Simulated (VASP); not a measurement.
# CdSe (P6_3mc) in VASP: single point with PBE

Aim: the single point of CdSe with PBE.

Everything below comes from runs of VASP 6.6.1. Logs are shortened: lines on timing, memory, paths and dates and some standing lists are left out, and cuts for length are marked.

**1. The cell of the first run**

The structure is hexagonal, space group P6_3mc (No. 186). Conventional cell: a = 4.341 Å, b = 4.341 Å, c = 7.077 Å, α = 90.00°, β = 90.00°, γ = 120.00°. Within 3.5 Å of Cd (site symmetry 3m) lie 4 Se at 2.66 Å. Within 3.5 Å of Se (site symmetry 3m) lie 4 Cd at 2.66 Å.

**2. Single point, PBE**

The input, INCAR:

```
  ALGO = Normal
  EDIFF = 1E-7
  ENCUT = 520
  GGA = PE
  ISIF = 2
  ISMEAR = 0
  LASPH = True
  LCHARG = False
  LREAL = False
  LWAVE = False
  NBANDS = 26
  NELM = 60
  PREC = Accurate
  SIGMA = 0.01
```

The input, KPOINTS:

```
k-points
0
Gamma
  6 6 2
```

The input, POSCAR:

```
CdSe
1.0
    4.3407184411      0.0000000000      0.0000000000
   -2.1703592206      3.7591724407      0.0000000000
    0.0000000000      0.0000000000      7.0766648630
Cd Se
2 2
Direct
    0.3333333333      0.6666666667      0.0045236755
    0.6666666667      0.3333333333      0.5045236755
    0.3333333333      0.6666666667      0.3804763245
    0.6666666667      0.3333333333      0.8804763245
```

Potentials or basis: VASP PAW PBE potentials, release 64 (Cd, Se).

Run with:

```bash
$ cat potpaw_PBE.64/Cd/POTCAR potpaw_PBE.64/Se/POTCAR > POTCAR
$ mpirun -np 1 vasp_std > vasp.out
```

OUTCAR:

```text
EDIFF = 1E-7
   ENCUT = 520
   GGA = PE
   ISIF = 2
   ISMEAR = 0
   LASPH = True
   LREAL = False
   NELM = 60
   PREC = Accurate

 ion  position               nearest neighbor table
   1  0.333  0.667  0.005-   4 2.66   4 2.66   4 2.66   3 2.66
   2  0.667  0.333  0.505-   3 2.66   3 2.66   3 2.66   4 2.66
   3  0.333  0.667  0.380-   2 2.66   2 2.66   2 2.66   1 2.66
   4  0.667  0.333  0.880-   1 2.66   1 2.66   1 2.66   2 2.66

  LATTYP: Found a hexagonal cell.
 ALAT       =     4.3407184411
 C/A-ratio  =     1.6302980622

  Lattice vectors:

 A1 = (   4.3407184411,   0.0000000000,   0.0000000000)
 A2 = (  -2.1703592206,   3.7591724407,   0.0000000000)
 A3 = (   0.0000000000,   0.0000000000,   7.0766648630)

Analysis of symmetry for initial positions (statically):
=====================================================================
 Subroutine PRICEL returns:
 Original cell was already a primitive cell.

 Routine SETGRP: Setting up the symmetry group for a
 hexagonal supercell.

 Subroutine GETGRP returns: Found 12 space group operations
 (whereof  6 operations were pure point group operations)
 out of a pool of 24 trial point group operations.

The static configuration has the point symmetry C_3v.
 The point group associated with its full space group is C_6v.

Analysis of symmetry for dynamics (positions and initial velocities):
=====================================================================
 Subroutine PRICEL returns:
 Original cell was already a primitive cell.

 Routine SETGRP: Setting up the symmetry group for a
 hexagonal supercell.

 Subroutine GETGRP returns: Found 12 space group operations
 (whereof  6 operations were pure point group operations)
 out of a pool of 24 trial point group operations.

The dynamic configuration has the point symmetry C_3v.
 The point group associated with its full space group is C_6v.

 Subroutine INISYM returns: Found 12 space group operations
 (whereof  6 operations are pure point group operations),
 and found     1 'primitive' translations

----------------------------------------------------------------------------------------

                                     Primitive cell

  volume of cell :     115.4735

  direct lattice vectors                    reciprocal lattice vectors
     4.340718441  0.000000000  0.000000000     0.230376610  0.133007998  0.000000000
    -2.170359221  3.759172441  0.000000000     0.000000000  0.266015996  0.000000000
     0.000000000  0.000000000  7.076664863     0.000000000  0.000000000  0.141309504

  length of vectors
     4.340718441  4.340718441  7.076664863     0.266015996  0.266015996  0.141309504

  position of ions in fractional coordinates (direct lattice)
     0.333333333  0.666666667  0.004523676
     0.666666667  0.333333333  0.504523676
     0.333333333  0.666666667  0.380476325
     0.666666667  0.333333333  0.880476325

  ion indices of the primitive-cell ions
   primitive index   ion index
                 1           1
                 2           2
                 3           3
                 4           4

----------------------------------------------------------------------------------------

 KPOINTS: k-points

Automatic generation of k-mesh.
 Grid dimensions read from file:
 generate k-points for:    6    6    2

 Generating k-lattice:

  Cartesian coordinates                     Fractional coordinates (reciprocal lattice)
     0.038396102  0.022168000  0.000000000     0.166666667  0.000000000  0.000000000
     0.000000000  0.044335999  0.000000000     0.000000000  0.166666667  0.000000000
     0.000000000  0.000000000  0.070654752     0.000000000  0.000000000  0.500000000

  Length of vectors
     0.044335999  0.044335999  0.070654752

  Shift w.r.t. Gamma in fractional coordinates (k-lattice)
     0.000000000  0.000000000  0.000000000

 Subroutine IBZKPT returns following result:
 ===========================================

 Found     14 irreducible k-points:

 Following reciprocal coordinates:
            Coordinates               Weight
  0.000000  0.000000  0.000000      1.000000
  0.166667 -0.000000  0.000000      6.000000
  0.333333  0.000000  0.000000      6.000000
  0.500000 -0.000000  0.000000      3.000000
  0.166667  0.166667  0.000000      6.000000
  0.333333  0.166667  0.000000     12.000000
  0.333333  0.333333  0.000000      2.000000
  0.000000  0.000000  0.500000      1.000000
  0.166667 -0.000000  0.500000      6.000000
  0.333333  0.000000  0.500000      6.000000
  0.500000 -0.000000  0.500000      3.000000
  0.166667  0.166667  0.500000      6.000000
  0.333333  0.166667  0.500000     12.000000
  0.333333  0.333333  0.500000      2.000000
   k-points           NKPTS =     14   k-points in BZ     NKDIM =     14   number of bands    NBANDS=     26
   number of dos      NEDOS =    301   number of ions     NIONS =      4
   total plane-waves  NPLWV =  55296
   dimension x,y,z NGX =    32 NGY =   32 NGZ =   54
   dimension x,y,z NGXF=    64 NGYF=   64 NGZF=  108
   ions per type =               2   2
   NGX,Y,Z   is equivalent  to a cutoff of  12.26, 12.26, 12.69 a.u.
   NGXF,Y,Z  is equivalent  to a cutoff of  24.51, 24.51, 25.37 a.u.
 SYSTEM =  unknown system
   PREC   = accura    normal or accurate (medium, high low for compatibility)
   ISTART =      0    job   : 0-new  1-cont  2-samecut
   ICHARG =      2    charge: 1-file 2-atom 10-const
   ISPIN  =      1    spin polarized calculation?
   LNONCOLLINEAR =      F non collinear calculations
   LSORBIT =      F    spin-orbit coupling
   LASPH  =      T    aspherical Exc in radial PAW
   ENCUT  =  520.0 eV  38.22 Ry    6.18 a.u.   8.07  8.07 13.16*2*pi/ulx,y,z
   NELM   =     60;   NELMIN=  2; NELMDL= -5     # of ELM steps
   EDIFF  = 0.1E-06   stopping-criterion for ELM
   LREAL  =      F    real-space projection
   EDIFFG = 0.1E-05   stopping-criterion for IOM
   NSW    =      0    number of steps for IOM
   IBRION =     -1    ionic relax: 0-MD 1-quasi-New 2-CG
   NFREE  =      0    steps in history (QN), initial steepest desc. (CG)
   ISIF   =      2    stress and relaxation
   ISYM   =      2    0-nonsym 1-usesym 2-fastsym
   POTIM  = 0.5000    time-step for ionic-motion
   TEBEG  =    0.0;   TEEND  =   0.0 temperature during run
   PSTRESS=    0.0 pullay stress
   NELECT =      36.0000    total number of electrons
   NUPDOWN=      -1.0000    fix difference up-down
   EMIN   =  10.00;   EMAX   =-10.00  energy-range for DOS
   EFERMI =   0.00;   METHOD = LEGACY
   ISMEAR =     0;   SIGMA  =   0.01  broadening in eV -4-tet -1-fermi 0-gaus
   EFERMI_NEDOS =   21; number of points for ismear=-14 and -15
   IALGO  =     38    algorithm
   IMIX   =      4    mixing-type and parameters
     AMIX     =   0.40;   BMIX     =  1.00
     AMIX_MAG =   1.60;   BMIX_MAG =  1.00
  volume/ion in A,a.u.               =      28.87       194.81
  Fermi-wavevector in a.u.,A,eV,Ry     =   1.110064  2.097718 16.765683  1.232243
  Thomas-Fermi vector in A             =   2.246612
   LORBIT       =      0    0 simple, 1 ext, 2 COOP (PROOUT), +10 PAW based schemes
   GGA     = PE    functional components
   LHFCALC =     F    Hartree Fock is set to
   AEXX    =    0.0000 exact exchange contribution
   IVDW    =     0    specifies the selected vdW correction
   LEPSILON=     F    determine dielectric tensor
   LRPA    =     F    only Hartree local field effects (RPA)
 non-spin polarized calculation
 Gauss-broadening in eV      SIGMA  =   0.01
  energy-cutoff  :      520.00
  volume of cell :      115.47
 maximum number of plane-waves:      3126
   NGX = 17   NGY = 17   NGZ = 27

 number of electron      35.9999987 magnetization

 Free energy of the ion-electron system (eV)
  ---------------------------------------------------
  ext. energy  EPLUGINS =         0.00000000
  ---------------------------------------------------
  free energy    TOTEN  =       -10.96728766 eV

  energy without entropy =      -10.96728766  energy(sigma->0) =      -10.96728766

 E-fermi :   0.8545     XC(G=0):  -8.7613

 val. band max:        0.7426191071   @ k =   0.0000   0.0000   0.0000
 cond. band min:       1.3528528444   @ k =   0.0000   0.0000   0.0000
 fundamental gap:      0.6102337373
 Fermi energy:         0.8545114799

 k-point     1 :       0.0000    0.0000    0.0000
  band No.  band energies     occupation
      1     -11.7131      2.00000
      2     -11.3579      2.00000
      3      -7.1012      2.00000
      4      -7.0962      2.00000
      5      -7.0962      2.00000
      6      -7.0332      2.00000
[... 18 lines left out ...]
     25       7.7336      0.00000
     26       8.3707      0.00000

 k-point     2 :       0.1667   -0.0000    0.0000
  band No.  band energies     occupation
      1     -11.6354      2.00000
      2     -11.3233      2.00000
      3      -7.0775      2.00000
      4      -7.0694      2.00000
      5      -7.0336      2.00000
      6      -6.9966      2.00000
[... 18 lines left out ...]
     25       7.9622      0.00000
     26       8.3420      0.00000

 k-point     3 :       0.3333    0.0000    0.0000
  band No.  band energies     occupation
      1     -11.4662      2.00000
      2     -11.2650      2.00000
      3      -7.0366      2.00000
      4      -7.0271      2.00000
      5      -6.9289      2.00000
      6      -6.9208      2.00000
[... 18 lines left out ...]
     25       8.5553      0.00000
     26       8.8766      0.00000

 k-point     4 :       0.5000   -0.0000    0.0000
  band No.  band energies     occupation
      1     -11.3647      2.00000
      2     -11.2515      2.00000
      3      -7.0227      2.00000
      4      -7.0132      2.00000
      5      -6.8859      2.00000
      6      -6.8703      2.00000
[... 18 lines left out ...]
     25       8.6292      0.00000
     26      10.3305      0.00000
[... 206 lines left out ...]
      1     -11.3897      2.00000
      2     -11.3897      2.00000
      3      -7.0045      2.00000
      4      -7.0045      2.00000
      5      -6.9846      2.00000
      6      -6.9846      2.00000
[... 18 lines left out ...]
     25       8.2171      0.00000
     26       8.2171      0.00000

 k-point    13 :       0.3333    0.1667    0.5000
  band No.  band energies     occupation
      1     -11.3024      2.00000
      2     -11.3024      2.00000
      3      -6.9798      2.00000
      4      -6.9798      2.00000
      5      -6.9519      2.00000
      6      -6.9519      2.00000
[... 18 lines left out ...]
     25       8.6671      0.00000
     26       8.6671      0.00000

 k-point    14 :       0.3333    0.3333    0.5000
  band No.  band energies     occupation
      1     -11.2740      2.00000
      2     -11.2740      2.00000
      3      -6.9598      2.00000
      4      -6.9598      2.00000
      5      -6.9505      2.00000
      6      -6.9505      2.00000
[... 18 lines left out ...]
     25       9.4528      0.00000
     26       9.4532      0.00000

------------------------ aborting loop because EDIFF is reached ----------------------------------------

  FORCE on cell =-STRESS in cart. coord.  units (eV):
  Direction    XX          YY          ZZ          XY          YZ          ZX
  --------------------------------------------------------------------------------------
  -------------------------------------------------------------------------------------
  Total        1.2273076      1.2273076      1.2364242     -0.0000000     -0.0000000      0.0000000
  in kB       17.0287004     17.0287004     17.1551920     -0.0000000     -0.0000000      0.0000000
  external PRESSURE =      17.0708643 kB  Pullay stress =       0.0000000 kB

 VOLUME and BASIS-vectors are now :
 -----------------------------------------------------------------------------
  energy-cutoff  :      520.00
  volume of cell :      115.47
      direct lattice vectors                 reciprocal lattice vectors
     4.340718441  0.000000000  0.000000000     0.230376610  0.133007998  0.000000000
    -2.170359221  3.759172441  0.000000000     0.000000000  0.266015996  0.000000000
     0.000000000  0.000000000  7.076664863     0.000000000  0.000000000  0.141309504

 POSITION                                       TOTAL-FORCE (eV/Angst)
 -----------------------------------------------------------------------------------
     -0.00000      2.50611      0.03201        -0.000000      0.000000      0.005295
      2.17036      1.25306      3.57034         0.000000     -0.000000      0.005295
     -0.00000      2.50611      2.69250         0.000000     -0.000000     -0.005295
      2.17036      1.25306      6.23084        -0.000000      0.000000     -0.005295
 -----------------------------------------------------------------------------------
    total drift:                               -0.000000     -0.000000     -0.000190

  FREE ENERGIE OF THE ION-ELECTRON SYSTEM (eV)
  ---------------------------------------------------
  free  energy   TOTEN  =       -10.9672876595 eV

  energy  without entropy=      -10.9672876595  energy(sigma->0) =      -10.96728766
```

Wall time 50 s (1 thread of Intel Xeon 8259CL, shared host); peak memory 0.23 GiB.

What came out:

| Property | Result |
| --- | --- |
| Free energy | -10.9673 eV |
| Pressure | 1.7 GPa |
| Largest force | 0.005 eV/Å |
| Band gap on the k mesh | 0.61 eV |

Forces on the atoms (eV/Å):
```
Cd   0.000  0.000  0.005
Cd   0.000  0.000  0.005
Se   0.000  0.000 -0.005
Se   0.000  0.000 -0.005
```

Caveat: the k points lie up to 0.44 Å⁻¹ apart; semilocal functionals underestimate gaps, and a narrow one can read as zero.
